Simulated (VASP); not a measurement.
Runs of VASP 6.6.1 on Cu. The structure is that of space group Fm-3m (No. 225), or close to it. The cells are those of the table. 

```csv
task,cell,gap on the mesh (eV),pressure (GPa)
single point,"a = 2.520 Å, angles 60.0°, 1 atom",none,0.8
single point,"a = 2.537 Å, angles 60.0°, 1 atom",none,(a)
single point,"a = 2.503 Å, angles 60.0°, 1 atom",none,4.4
relaxation of cell and atoms,"relaxed from a = 2.520 Å, angles 60.0°, 1 atom",none,0.0
```

Alike in all rows: level PBEsol; potentials or basis VASP PAW PBE potentials, release 64 (Cu); no spin polarisation; k mesh 20 × 20 × 20; cutoff (eV) 600; smearing fermi-dirac 0.15 eV.

Question: Estimate the missing entries.

Answer: (a) -2.4.

Caveats: the PAW data sets were made with another functional, which shifts forces and pressure a little; the cell stands under pressure (at least some runs).

A gap of «none» marks levels without a gap at the run's occupations.

Wall time of the runs: PBEsol single point (3 runs), 23 to 32 s each; PBEsol cell relaxation, 56 s. They ran on one MPI rank of Intel Xeon 8481C. Launch command: `mpirun -np 1 vasp_std > vasp.out`. Each time covers all that its run computed. The hosts were shared with other jobs, which can slow a run.
